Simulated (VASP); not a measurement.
# SiO2 (P4_2/mnm) in VASP: further runs

Runs on SiO2. Level: PBE. Tasks: single point, relaxation of cell and atoms.

All numbers are computed with VASP 6.6.1; they aren't measurements. Logs are shortened: lines on timing, memory, paths and dates and some standing lists are left out, and cuts for length are marked.

## Step 1: The cell of the first run

The structure is tetragonal, space group P4_2/mnm (No. 136). Conventional cell: a = 4.236 Å, b = 4.236 Å, c = 2.690 Å, α = 90.00°, β = 90.00°, γ = 90.00°. Si (site symmetry mmm) has 6 O at 1.77 to 1.84 Å within 2.4 Å. Within 2.4 Å of O (site symmetry m2m) lie 3 Si at 1.77 to 1.84 Å and 1 O at 2.31 Å.

## Step 2: Single point, PBE

Contents of INCAR:

```
SYSTEM = SiO2
ALGO = Normal
EDIFF = 1E-6
ENCUT = 600
GGA = PE
GGA_COMPAT = .FALSE.
ISIF = 2
ISMEAR = 0
LASPH = .TRUE.
LCHARG = .TRUE.
LELF = .TRUE.
LREAL = .FALSE.
LVHAR = .TRUE.
LWAVE = .FALSE.
NBANDS = 25
NELM = 120
PREC = Accurate
SIGMA = 0.01
```

Contents of KPOINTS:

```
k-points
0
G
  6 6 8
  0 0 0
```

Contents of POSCAR:

```
SiO2
1.0
    4.2361884946      0.0000000000      0.0000000000
    0.0000000000      4.2361884946      0.0000000000
    0.0000000000      0.0000000000      2.6904405519
Si O
2 4
Direct
    0.0000000000      0.0000000000      0.5000000000
    0.5000000000      0.5000000000      0.0000000000
    0.3069841186      0.3069841186      0.5000000000
    0.1930158814      0.8069841186      0.0000000000
    0.6930158814      0.6930158814      0.5000000000
    0.8069841186      0.1930158814      0.0000000000
```

Potentials or basis: VASP PAW PBE potentials, release 64 (Si, O).

Launch:

```
$ cat potpaw_PBE.64/Si/POTCAR potpaw_PBE.64/O/POTCAR > POTCAR
$ mpirun -np 1 vasp_std > vasp.out
```

OUTCAR:

```text
SYSTEM = SiO2
   EDIFF = 1E-6
   ENCUT = 600
   GGA = PE
   ISIF = 2
   ISMEAR = 0
   LASPH = .TRUE.
   LREAL = .FALSE.
   NELM = 120
   PREC = Accurate

 ion  position               nearest neighbor table
   1  0.000  0.000  0.500-   4 1.77   6 1.77   4 1.77   6 1.77   5 1.84   3 1.84
   2  0.500  0.500  0.000-   3 1.77   5 1.77   3 1.77   5 1.77   4 1.84   6 1.84
   3  0.307  0.307  0.500-   2 1.77   2 1.77   1 1.84
   4  0.193  0.807  0.000-   1 1.77   1 1.77   2 1.84
   5  0.693  0.693  0.500-   2 1.77   2 1.77   1 1.84
   6  0.807  0.193  0.000-   1 1.77   1 1.77   2 1.84

  LATTYP: Found a simple tetragonal cell.
 ALAT       =     4.2361884946
 C/A-ratio  =     0.6351087907

  Lattice vectors:

 A1 = (   4.2361884946,   0.0000000000,   0.0000000000)
 A2 = (   0.0000000000,   4.2361884946,   0.0000000000)
 A3 = (   0.0000000000,   0.0000000000,   2.6904405519)

Analysis of symmetry for initial positions (statically):
=====================================================================
 Subroutine PRICEL returns:
 Original cell was already a primitive cell.

 Routine SETGRP: Setting up the symmetry group for a
 simple tetragonal supercell.

 Subroutine GETGRP returns: Found 16 space group operations
 (whereof  8 operations were pure point group operations)
 out of a pool of 16 trial point group operations.

The static configuration has the point symmetry D_2h.
 The point group associated with its full space group is D_4h.

Analysis of symmetry for dynamics (positions and initial velocities):
=====================================================================
 Subroutine PRICEL returns:
 Original cell was already a primitive cell.

 Routine SETGRP: Setting up the symmetry group for a
 simple tetragonal supercell.

 Subroutine GETGRP returns: Found 16 space group operations
 (whereof  8 operations were pure point group operations)
 out of a pool of 16 trial point group operations.

The dynamic configuration has the point symmetry D_2h.
 The point group associated with its full space group is D_4h.

 Subroutine INISYM returns: Found 16 space group operations
 (whereof  8 operations are pure point group operations),
 and found     1 'primitive' translations

----------------------------------------------------------------------------------------

                                     Primitive cell

  volume of cell :      48.2807

  direct lattice vectors                    reciprocal lattice vectors
     4.236188495  0.000000000  0.000000000     0.236061262  0.000000000  0.000000000
     0.000000000  4.236188495  0.000000000     0.000000000  0.236061262  0.000000000
     0.000000000  0.000000000  2.690440552     0.000000000  0.000000000  0.371686339

  length of vectors
     4.236188495  4.236188495  2.690440552     0.236061262  0.236061262  0.371686339

  position of ions in fractional coordinates (direct lattice)
     0.000000000  0.000000000  0.500000000
     0.500000000  0.500000000  0.000000000
     0.306984119  0.306984119  0.500000000
     0.193015881  0.806984119  0.000000000
     0.693015881  0.693015881  0.500000000
     0.806984119  0.193015881  0.000000000

  ion indices of the primitive-cell ions
   primitive index   ion index
                 1           1
                 2           2
                 3           3
                 4           4
                 5           5
                 6           6

----------------------------------------------------------------------------------------

 KPOINTS: k-points

Automatic generation of k-mesh.
 Grid dimensions read from file:
 generate k-points for:    6    6    8

 Generating k-lattice:

  Cartesian coordinates                     Fractional coordinates (reciprocal lattice)
     0.039343544  0.000000000  0.000000000     0.166666667  0.000000000  0.000000000
     0.000000000  0.039343544  0.000000000     0.000000000  0.166666667  0.000000000
     0.000000000  0.000000000  0.046460792     0.000000000  0.000000000  0.125000000

  Length of vectors
     0.039343544  0.039343544  0.046460792

  Shift w.r.t. Gamma in fractional coordinates (k-lattice)
     0.000000000  0.000000000  0.000000000

 Subroutine IBZKPT returns following result:
 ===========================================

 Found     50 irreducible k-points:

 Following reciprocal coordinates:
            Coordinates               Weight
  0.000000  0.000000  0.000000      1.000000
  0.166667  0.000000  0.000000      4.000000
  0.333333  0.000000  0.000000      4.000000
  0.500000  0.000000  0.000000      2.000000
  0.166667  0.166667  0.000000      4.000000
  0.333333  0.166667  0.000000      8.000000
[... 16 lines left out ...]
  0.333333  0.000000  0.250000      8.000000
  0.500000  0.000000  0.250000      4.000000
 [... further k-points ...]
   k-points           NKPTS =     50   k-points in BZ     NKDIM =     50   number of bands    NBANDS=     25
   number of dos      NEDOS =    301   number of ions     NIONS =      6
   total plane-waves  NPLWV =  31104
   dimension x,y,z NGX =    36 NGY =   36 NGZ =   24
   dimension x,y,z NGXF=    72 NGYF=   72 NGZF=   48
   ions per type =               2   4
   NGX,Y,Z   is equivalent  to a cutoff of  14.13, 14.13, 14.83 a.u.
   NGXF,Y,Z  is equivalent  to a cutoff of  28.26, 28.26, 29.66 a.u.
 SYSTEM =  SiO2
   PREC   = accura    normal or accurate (medium, high low for compatibility)
   ISTART =      0    job   : 0-new  1-cont  2-samecut
   ICHARG =      2    charge: 1-file 2-atom 10-const
   ISPIN  =      1    spin polarized calculation?
   LNONCOLLINEAR =      F non collinear calculations
   LSORBIT =      F    spin-orbit coupling
   LASPH  =      T    aspherical Exc in radial PAW
   ENCUT  =  600.0 eV  44.10 Ry    6.64 a.u.   8.46  8.46  5.37*2*pi/ulx,y,z
   NELM   =    120;   NELMIN=  2; NELMDL= -5     # of ELM steps
   EDIFF  = 0.1E-05   stopping-criterion for ELM
   LREAL  =      F    real-space projection
   EDIFFG = 0.1E-04   stopping-criterion for IOM
   NSW    =      0    number of steps for IOM
   IBRION =     -1    ionic relax: 0-MD 1-quasi-New 2-CG
   NFREE  =      0    steps in history (QN), initial steepest desc. (CG)
   ISIF   =      2    stress and relaxation
   ISYM   =      2    0-nonsym 1-usesym 2-fastsym
   POTIM  = 0.5000    time-step for ionic-motion
   TEBEG  =    0.0;   TEEND  =   0.0 temperature during run
   PSTRESS=    0.0 pullay stress
   NELECT =      32.0000    total number of electrons
   NUPDOWN=      -1.0000    fix difference up-down
   EMIN   =  10.00;   EMAX   =-10.00  energy-range for DOS
   EFERMI =   0.00;   METHOD = LEGACY
   ISMEAR =     0;   SIGMA  =   0.01  broadening in eV -4-tet -1-fermi 0-gaus
   EFERMI_NEDOS =   21; number of points for ismear=-14 and -15
   IALGO  =     38    algorithm
   IMIX   =      4    mixing-type and parameters
     AMIX     =   0.40;   BMIX     =  1.00
     AMIX_MAG =   1.60;   BMIX_MAG =  1.00
  volume/ion in A,a.u.               =       8.05        54.30
  Fermi-wavevector in a.u.,A,eV,Ry     =   1.427360  2.697319 27.719917  2.037356
  Thomas-Fermi vector in A             =   2.547538
   LORBIT       =      0    0 simple, 1 ext, 2 COOP (PROOUT), +10 PAW based schemes
   GGA     = PE    functional components
   LHFCALC =     F    Hartree Fock is set to
   AEXX    =    0.0000 exact exchange contribution
   IVDW    =     0    specifies the selected vdW correction
   LEPSILON=     F    determine dielectric tensor
   LRPA    =     F    only Hartree local field effects (RPA)
 non-spin polarized calculation
 Gauss-broadening in eV      SIGMA  =   0.01
  energy-cutoff  :      600.00
  volume of cell :       48.28
 maximum number of plane-waves:      1634
 NGX is ok and might be reduce to    36

 number of electron      32.0000007 magnetization

 Free energy of the ion-electron system (eV)
  ---------------------------------------------------
  ext. energy  EPLUGINS =         0.00000000
  ---------------------------------------------------
  free energy    TOTEN  =       -46.33098422 eV

  energy without entropy =      -46.33098422  energy(sigma->0) =      -46.33098422

 E-fermi :   7.8824     XC(G=0): -12.0793

 val. band max:        7.7281184016   @ k =   0.0000   0.0000   0.0000
 cond. band min:      12.7536595031   @ k =   0.0000   0.0000   0.0000
 fundamental gap:      5.0255411015
 Fermi energy:         7.8824342250

 k-point     1 :       0.0000    0.0000    0.0000
  band No.  band energies     occupation
      1     -14.4813      2.00000
      2     -11.0220      2.00000
      3     -11.0220      2.00000
      4     -10.8647      2.00000
      5      -2.8771      2.00000
      6       1.4962      2.00000
[... 17 lines left out ...]
     24      21.4171      0.00000
     25      23.0693      0.00000

 k-point     2 :       0.1667    0.0000    0.0000
  band No.  band energies     occupation
      1     -14.3429      2.00000
      2     -11.6696      2.00000
      3     -10.9541      2.00000
      4     -10.5030      2.00000
      5      -2.6826      2.00000
      6       0.7601      2.00000
[... 17 lines left out ...]
     24      20.9177      0.00000
     25      22.9441      0.00000

 k-point     3 :       0.3333    0.0000    0.0000
  band No.  band energies     occupation
      1     -13.9388      2.00000
      2     -12.5089      2.00000
      3     -10.7729      2.00000
      4     -10.4079      2.00000
      5      -2.1471      2.00000
      6      -0.3445      2.00000
[... 552 lines left out ...]
 k-point    23 :       0.3333    0.0000    0.2500
  band No.  band energies     occupation
      1     -13.2177      2.00000
      2     -11.9813      2.00000
      3     -10.5151      2.00000
      4     -10.3485      2.00000
      5      -1.6921      2.00000
      6       0.1278      2.00000
[... 17 lines left out ...]
     24      20.4432      0.00000
     25      21.3716      0.00000

 k-point    24 :       0.5000    0.0000    0.2500
  band No.  band energies     occupation
      1     -12.6582      2.00000
      2     -12.6582      2.00000
      3     -10.4000      2.00000
      4     -10.4000      2.00000
      5      -0.7699      2.00000
      6      -0.7699      2.00000
[... 17 lines left out ...]
     24      20.4998      0.00000
     25      21.2756      0.00000

 [... further k-points ...]

------------------------ aborting loop because EDIFF is reached ----------------------------------------

  FORCE on cell =-STRESS in cart. coord.  units (eV):
  Direction    XX          YY          ZZ          XY          YZ          ZX
  --------------------------------------------------------------------------------------
  -------------------------------------------------------------------------------------
  Total       -0.1413838     -0.1413838      0.0414559     -0.0000000      0.0000000      0.0000000
  in kB       -4.6917668     -4.6917668      1.3756975     -0.0000000      0.0000000      0.0000000
  external PRESSURE =      -2.6692787 kB  Pullay stress =       0.0000000 kB

 VOLUME and BASIS-vectors are now :
 -----------------------------------------------------------------------------
  energy-cutoff  :      600.00
  volume of cell :       48.28
      direct lattice vectors                 reciprocal lattice vectors
     4.236188495  0.000000000  0.000000000     0.236061262  0.000000000  0.000000000
     0.000000000  4.236188495  0.000000000     0.000000000  0.236061262  0.000000000
     0.000000000  0.000000000  2.690440552     0.000000000  0.000000000  0.371686339

 POSITION                                       TOTAL-FORCE (eV/Angst)
 -----------------------------------------------------------------------------------
      0.00000      0.00000      1.34522         0.000000     -0.000000      0.000000
      2.11809      2.11809      0.00000         0.000000     -0.000000      0.000000
      1.30044      1.30044      1.34522        -0.012354     -0.012354     -0.000000
      0.81765      3.41854      0.00000         0.012354     -0.012354      0.000000
      2.93575      2.93575      1.34522         0.012354      0.012354      0.000000
      3.41854      0.81765      0.00000        -0.012354      0.012354      0.000000
 -----------------------------------------------------------------------------------
    total drift:                               -0.000000     -0.000000      0.000000

  FREE ENERGIE OF THE ION-ELECTRON SYSTEM (eV)
  ---------------------------------------------------
  free  energy   TOTEN  =       -46.3309842248 eV

  energy  without entropy=      -46.3309842248  energy(sigma->0) =      -46.33098422
```

Run time: 58 s. Hardware: 1 thread of Intel Xeon 8481C, shared host; peak memory 0.2 GiB.

What came out:

```
Free energy            : -46.3310 eV
Pressure               : -0.3 GPa
Largest force          : 0.017 eV/Å
Band gap on the k mesh : 5.03 eV
```

Forces on the atoms (eV/Å):
```
Si   0.000  0.000  0.000
Si   0.000  0.000  0.000
O   -0.012 -0.012  0.000
O    0.012 -0.012  0.000
O    0.012  0.012  0.000
O   -0.012  0.012  0.000
```

## Step 3: Relaxation of cell and atoms, PBE

Contents of INCAR:

```
PREC     = Accurate       # precision mode
ENCUT    = 600            # plane-wave cutoff, eV
EDIFF    = 1E-7           # SCF threshold, eV
ISMEAR   = 0              # smearing method
SIGMA    = 0.01           # smearing width, eV
LREAL    = F              # projectors in reciprocal space
LASPH    = T              # aspherical terms in the spheres
NELM     = 120            # most SCF steps
ALGO     = Normal         # electronic algorithm
ISIF     = 3              # what is computed and relaxed
LWAVE    = F              # write WAVECAR
LCHARG   = F              # write CHGCAR
GGA      = PE             # functional
IBRION   = 2              # ionic algorithm
NSW      = 80             # ionic steps
EDIFFG   = -0.001         # ionic threshold
GGA_COMPAT= F            
NELMIN   = 4
```

Contents of KPOINTS:

```
regular mesh
0
Gamma
  6 6 8
```

Contents of POSCAR:

```
SiO2
1.0
    4.2359250091      0.0000000000      0.0000000000
    0.0000000000      4.2359250091      0.0000000000
    0.0000000000      0.0000000000      2.6905855888
Si O
2 4
Direct
    0.0000000000      0.0000000000      0.5000000000
    0.5000000000      0.5000000000      0.0000000000
    0.3069647403      0.3069647403      0.5000000000
    0.1930352597      0.8069647403      0.0000000000
    0.6930352597      0.6930352597      0.5000000000
    0.8069647403      0.1930352597      0.0000000000
```

Potentials or basis: VASP PAW PBE potentials, release 64 (Si, O).

Launch:

```
$ cat potpaw_PBE.64/Si/POTCAR potpaw_PBE.64/O/POTCAR > POTCAR
$ mpirun -np 1 vasp_std > vasp.out
```

Run time: 2.1 min. Hardware: 1 thread of Intel Xeon 8481C, shared host; peak memory 0.2 GiB.

It converged, with:

```
Free energy                           : -46.3312 eV
Relaxed volume                        : 8.03 Å³/atom
Relaxed cell                          : a = 4.231 Å, b = 4.231 Å, c = 2.693 Å, α = 90.00°, β = 90.00°, γ = 90.00°
Space group after relaxing (to 0.1 Å) : P4_2/mnm (No. 136)
Energy gained by relaxing             : 0.0 meV/atom
Ionic steps                           : 5
Pressure after relaxing               : 0.0 GPa
Band gap on the k mesh                : 5.04 eV
```

Step by step:
```
step  energy change (eV)  largest force (eV/Å)  pressure (GPa)  volume (Å³)
   1              0.0000                0.0151           -0.26        48.28
   2             -0.0002                0.0155            0.16        48.19
   3             -0.0002                0.0156            0.18        48.18
   4             -0.0002                0.0131           -0.14        48.21
   5             -0.0002                0.0002            0.01        48.20
```

Final structure:
```xyz
6
Lattice="4.2309 0.0000 0.0000 0.0000 4.2309 0.0000 0.0000 0.0000 2.6926" Properties=species:S:1:pos:R:3 pbc="T T T"
Si    0.0000    4.2309    1.3463
Si    2.1154    2.1154    0.0000
O     1.2978    1.2978    1.3463
O     0.8176    3.4132    0.0000
O     2.9331    2.9331    1.3463
O     3.4132    0.8176    0.0000
```

Levels at points of the mesh, in eV from the valence-band top:
| k point | band 13 | band 14 | band 15 | band 16 | band 17 | band 18 | band 19 | band 20 |
| --- | --- | --- | --- | --- | --- | --- | --- | --- |
| (0.00, 0.00, 0.00) | -2.50 | -0.85 | -0.85 | 0.00 | 5.04 | 6.59 | 8.27 | 8.27 |
| (0.50, 0.00, 0.00) | -2.62 | -2.62 | -1.04 | -1.04 | 7.30 | 7.30 | 8.87 | 8.87 |
| (0.50, 0.50, 0.00) | -2.55 | -2.55 | -2.17 | -2.17 | 7.02 | 7.02 | 9.77 | 9.77 |
| (0.00, 0.00, 0.50) | -2.89 | -2.89 | -2.57 | -2.57 | 8.65 | 8.65 | 12.25 | 12.25 |
| (0.50, 0.00, 0.50) | -2.21 | -2.21 | -1.67 | -1.67 | 8.44 | 8.44 | 9.46 | 9.46 |
| (0.50, 0.50, 0.50) | -1.72 | -1.72 | -1.47 | -1.47 | 6.81 | 6.81 | 10.72 | 10.72 |
